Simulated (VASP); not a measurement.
# TiAl (P4/mmm) in VASP: a series of runs

Runs on TiAl. Level: LDA. Tasks: single point.

All numbers are computed with VASP 6.6.1; they aren't measurements. Logs are shortened: lines on timing, memory, paths and dates and some standing lists are left out, and cuts for length are marked.

**1. The cell of the first run**

The structure is tetragonal, space group P4/mmm (No. 123). The conventional cell has a = 2.876 Å, b = 2.876 Å, c = 3.798 Å, α = 90.00°, β = 90.00°, γ = 90.00°. Within 3.8 Å of Ti (site symmetry 4/mmm) lie 8 Al at 2.78 Å and 6 Ti at 2.88 to 3.80 Å. Al (site symmetry 4/mmm) has 8 Ti at 2.78 Å and 6 Al at 2.88 to 3.80 Å within 3.8 Å.

**2. Single point, LDA (15.70 Å³/atom)**

Input file INCAR:

```
ALGO     = Fast           # electronic algorithm
EDIFF    = 1E-6           # SCF threshold, eV
ENCUT    = 520            # plane-wave cutoff, eV
GGA      = CA             # functional
ISIF     = 2              # what is computed and relaxed
ISMEAR   = 0              # smearing method
LASPH    = True           # aspherical terms in the spheres
LCHARG   = False          # write CHGCAR
LREAL    = False          # projectors in reciprocal space
LWAVE    = False          # write WAVECAR
NBANDS   = 14             # bands
NELM     = 60             # most SCF steps
PREC     = Accurate       # precision mode
SIGMA    = 0.15           # smearing width, eV
```

Input file KPOINTS:

```
k-points
0
Gamma
  16 16 16
```

Input file POSCAR:

```
TiAl
1.0
    2.8756508161      0.0000000000      0.0000000000
    0.0000000000      2.8756508161      0.0000000000
    0.0000000000      0.0000000000      3.7978720329
Ti Al
1 1
Direct
    0.0000000000      0.0000000000      0.0000000000
    0.5000000000      0.5000000000      0.5000000000
```

Potentials or basis: VASP PAW LDA potentials, release 64 (Ti_sv, Al).

Started as:

```bash
cat potpaw_LDA.64/Ti_sv/POTCAR potpaw_LDA.64/Al/POTCAR > POTCAR
mpirun -np 1 vasp_std > vasp.out
```

OUTCAR:

```text
EDIFF = 1E-6
   ENCUT = 520
   GGA = CA
   ISIF = 2
   ISMEAR = 0
   LASPH = True
   LREAL = False
   NELM = 60
   PREC = Accurate

 ion  position               nearest neighbor table
   1  0.000  0.000  0.000-   2 2.78   2 2.78   2 2.78   2 2.78   2 2.78   2 2.78   2 2.78   2 2.78

   2  0.500  0.500  0.500-   1 2.78   1 2.78   1 2.78   1 2.78   1 2.78   1 2.78   1 2.78   1 2.78

  LATTYP: Found a simple tetragonal cell.
 ALAT       =     2.8756508161
 C/A-ratio  =     1.3207000000

  Lattice vectors:

 A1 = (   2.8756508161,   0.0000000000,   0.0000000000)
 A2 = (   0.0000000000,   2.8756508161,   0.0000000000)
 A3 = (   0.0000000000,   0.0000000000,   3.7978720329)

Analysis of symmetry for initial positions (statically):
=====================================================================
 Subroutine PRICEL returns:
 Original cell was already a primitive cell.

 Routine SETGRP: Setting up the symmetry group for a
 simple tetragonal supercell.

 Subroutine GETGRP returns: Found 16 space group operations
 (whereof 16 operations were pure point group operations)
 out of a pool of 16 trial point group operations.

The static configuration has the point symmetry D_4h.

Analysis of symmetry for dynamics (positions and initial velocities):
=====================================================================
 Subroutine PRICEL returns:
 Original cell was already a primitive cell.

 Routine SETGRP: Setting up the symmetry group for a
 simple tetragonal supercell.

 Subroutine GETGRP returns: Found 16 space group operations
 (whereof 16 operations were pure point group operations)
 out of a pool of 16 trial point group operations.

The dynamic configuration has the point symmetry D_4h.

 Subroutine INISYM returns: Found 16 space group operations
 (whereof 16 operations are pure point group operations),
 and found     1 'primitive' translations

----------------------------------------------------------------------------------------

                                     Primitive cell

  volume of cell :      31.4060

  direct lattice vectors                    reciprocal lattice vectors
     2.875650816  0.000000000  0.000000000     0.347747367  0.000000000  0.000000000
     0.000000000  2.875650816  0.000000000     0.000000000  0.347747367  0.000000000
     0.000000000  0.000000000  3.797872033     0.000000000  0.000000000  0.263305343

  length of vectors
[... 91 lines left out ...]
   TEBEG  =    0.0;   TEEND  =   0.0 temperature during run
   PSTRESS=    0.0 pullay stress
   NELECT =      15.0000    total number of electrons
   NUPDOWN=      -1.0000    fix difference up-down
   EMIN   =  10.00;   EMAX   =-10.00  energy-range for DOS
   EFERMI =   0.00;   METHOD = LEGACY
   ISMEAR =     0;   SIGMA  =   0.15  broadening in eV -4-tet -1-fermi 0-gaus
   EFERMI_NEDOS =   21; number of points for ismear=-14 and -15
   IALGO  =     68    algorithm
   IMIX   =      4    mixing-type and parameters
     AMIX     =   0.40;   BMIX     =  1.00
     AMIX_MAG =   1.60;   BMIX_MAG =  1.00
  volume/ion in A,a.u.               =      15.70       105.97
  Fermi-wavevector in a.u.,A,eV,Ry     =   1.279679  2.418243 22.280606  1.637578
  Thomas-Fermi vector in A             =   2.412151
   LORBIT       =      0    0 simple, 1 ext, 2 COOP (PROOUT), +10 PAW based schemes
   GGA     = CA    functional components
   LHFCALC =     F    Hartree Fock is set to
   AEXX    =    0.0000 exact exchange contribution
   IVDW    =     0    specifies the selected vdW correction
   LEPSILON=     F    determine dielectric tensor
   LRPA    =     F    only Hartree local field effects (RPA)
 non-spin polarized calculation
 RMM-DIIS sequential band-by-band and
 Gauss-broadening in eV      SIGMA  =   0.15
  energy-cutoff  :      520.00
  volume of cell :       31.41
 maximum number of plane-waves:       864
 NGX is ok and might be reduce to    24

 number of electron      15.0000008 magnetization

 Free energy of the ion-electron system (eV)
  ---------------------------------------------------
  ext. energy  EPLUGINS =         0.00000000
  ---------------------------------------------------
  free energy    TOTEN  =       -13.55270573 eV

  energy without entropy =      -13.53187947  energy(sigma->0) =      -13.54229260

 E-fermi :   8.4839     XC(G=0): -11.4070

 val. band max:        8.4814306445   @ k =   0.5000   0.1250   0.0000
 cond. band min:       8.4956728395   @ k =   0.1875   0.1250   0.1875
 fundamental gap:      0.0142421949
 Fermi energy:         8.4839097111

 k-point     1 :       0.0000    0.0000    0.0000
  band No.  band energies     occupation
      1     -47.4195      2.00000
      2     -24.1841      2.00000
      3     -23.8103      2.00000
      4     -23.8103      2.00000
      5      -0.6267      2.00000
      6       6.7263      2.00000
      7       7.5431      2.00000
      8       9.1444      0.00000
      9      10.4961      0.00000
     10      10.4961      0.00000
     11      11.4986      0.00000
     12      15.8186      0.00000
     13      16.0326      0.00000
     14      16.0326      0.00000
[... 377 lines left out ...]
      1     -47.3618      2.00000
      2     -24.2272      2.00000
      3     -24.1267      2.00000
      4     -23.8327      2.00000
      5       3.7883      2.00000
      6       4.0706      2.00000
      7       7.1992      2.00000
      8       8.4814      1.01865
      9       9.4398      0.00000
     10      10.2519      0.00000
     11      12.7241      0.00000
     12      14.9847      0.00000
     13      15.4139      0.00000
     14      16.7843      0.00000

 [... further k-points ...]

------------------------ aborting loop because EDIFF is reached ----------------------------------------

  FORCE on cell =-STRESS in cart. coord.  units (eV):
  Direction    XX          YY          ZZ          XY          YZ          ZX
  --------------------------------------------------------------------------------------
  -------------------------------------------------------------------------------------
  Total       -0.9887108     -0.9887108      0.1173605      0.0000000     -0.0000000      0.0000000
  in kB      -50.4390880    -50.4390880      5.9871443      0.0000000     -0.0000000      0.0000000
  external PRESSURE =     -31.6303439 kB  Pullay stress =       0.0000000 kB

 VOLUME and BASIS-vectors are now :
 -----------------------------------------------------------------------------
  energy-cutoff  :      520.00
  volume of cell :       31.41
      direct lattice vectors                 reciprocal lattice vectors
     2.875650816  0.000000000  0.000000000     0.347747367  0.000000000  0.000000000
     0.000000000  2.875650816  0.000000000     0.000000000  0.347747367  0.000000000
     0.000000000  0.000000000  3.797872033     0.000000000  0.000000000  0.263305343

 POSITION                                       TOTAL-FORCE (eV/Angst)
 -----------------------------------------------------------------------------------
      0.00000      0.00000      0.00000         0.000000      0.000000      0.000000
      1.43783      1.43783      1.89894         0.000000      0.000000      0.000000
 -----------------------------------------------------------------------------------
    total drift:                                0.000000      0.000000      0.000000

  FREE ENERGIE OF THE ION-ELECTRON SYSTEM (eV)
  ---------------------------------------------------
  free  energy   TOTEN  =       -13.5527057310 eV

  energy  without entropy=      -13.5318794659  energy(sigma->0) =      -13.54229260
```

OSZICAR:

```text
N       E                     dE             d eps       ncg     rms          rms(c)
DAV:   1     0.997096075140E+02    0.99710E+02   -0.70511E+03 11352   0.109E+03
DAV:   2    -0.956630503564E+01   -0.10928E+03   -0.10492E+03 11712   0.301E+02
DAV:   3    -0.149904398048E+02   -0.54241E+01   -0.52793E+01 17006   0.647E+01
[... 15 lines left out ...]
RMM:  19    -0.135526977940E+02   -0.48377E-05   -0.47262E-05 13244   0.278E-02    0.368E-03
RMM:  20    -0.135527013023E+02   -0.35082E-05   -0.34884E-05 13148   0.234E-02    0.550E-04
RMM:  21    -0.135527033163E+02   -0.20140E-05   -0.19757E-05 11716   0.174E-02    0.234E-04
RMM:  22    -0.135527048364E+02   -0.15201E-05   -0.15284E-05 10425   0.137E-02    0.218E-04
RMM:  23    -0.135527057310E+02   -0.89461E-06   -0.90648E-06  9717   0.108E-02
   1 F= -.13552706E+02 E0= -.13542293E+02  d E =-.208263E-01
```

Run time: 6 min. Hardware: 1 thread of Intel Xeon 8259CL, shared host; peak memory 0.29 GiB.

Results:

```
Free energy            : -13.5527 eV
Pressure               : -3.2 GPa
Band gap on the k mesh : zero (an odd number of electrons rules out a gap without spin polarisation)
```

Stress tensor (GPa, compression positive):
```
-5.04  0.00  0.00
 0.00 -5.04  0.00
 0.00  0.00  0.60
```

Caveat: the stress differs along the axes, from -5 to 1 GPa.

**3. Single point, LDA (15.70 Å³/atom)**

Input file INCAR:

```
PREC = Accurate
ENCUT = 520
EDIFF = 1E-6
ISMEAR = 0
SIGMA = 0.15
LREAL = False
LASPH = True
NELM = 80
ALGO = Fast
ISIF = 2
LWAVE = False
LCHARG = False
NBANDS = 14
```

Input file KPOINTS:

```
regular mesh
0
Gamma
  16 16 16
```

Input file POSCAR:

```
TiAl
1.0
    2.7709729231      0.0000000000      0.0000000000
    0.0000000000      2.7709729231      0.0000000000
    0.0000000000      0.0000000000      4.0902331318
Ti Al
1 1
Direct
    0.0000000000      0.0000000000      0.0000000000
    0.5000000000      0.5000000000      0.5000000000
```

Potentials or basis: VASP PAW LDA potentials, release 64 (Ti_sv, Al).

Started as:

```bash
cat potpaw_LDA.64/Ti_sv/POTCAR potpaw_LDA.64/Al/POTCAR > POTCAR
mpirun -np 1 vasp_std > vasp.out
```

Run time: 8.4 min. Hardware: 1 thread of Intel Xeon 8259CL, shared host; peak memory 0.29 GiB.

The run converged. Its results:

* Free energy: -13.5865 eV
* Pressure: -3.0 GPa
* Band gap on the k mesh: zero (an odd number of electrons rules out a gap without spin polarisation)

Stress tensor (GPa, compression positive):
```
-2.45  0.00  0.00
 0.00 -2.45  0.00
 0.00  0.00 -4.20
```

Levels at points of the mesh, in eV from the Fermi level:
| k point | band 4 | band 5 | band 6 | band 7 | band 8 | band 9 | band 10 | band 11 | band 12 | band 13 |
| --- | --- | --- | --- | --- | --- | --- | --- | --- | --- | --- |
| (0.00, 0.00, 0.00) | -32.15 | -9.15 | -1.98 | -0.89 | -0.51 | 2.26 | 2.26 | 3.44 | 6.12 | 8.83 |
| (0.50, 0.00, 0.00) | -32.10 | -4.55 | -4.46 | -1.85 | -0.29 | 1.79 | 2.65 | 4.66 | 5.06 | 5.36 |
| (0.50, 0.50, 0.00) | -32.50 | -3.22 | -0.37 | -0.31 | -0.31 | -0.28 | -0.28 | 4.50 | 5.12 | 6.08 |
| (0.00, 0.00, 0.50) | -32.15 | -7.71 | -5.30 | -0.74 | 0.46 | 1.94 | 1.94 | 3.45 | 8.16 | 9.26 |
| (0.50, 0.00, 0.50) | -32.10 | -4.97 | -2.97 | -1.19 | -0.98 | 1.28 | 1.83 | 2.44 | 3.79 | 6.03 |
| (0.50, 0.50, 0.50) | -32.51 | -2.62 | -2.26 | -2.26 | 1.99 | 2.14 | 2.80 | 4.46 | 4.46 | 5.03 |

Caveat: the cell stands under tension.

(Continued in part 2 of 2.)
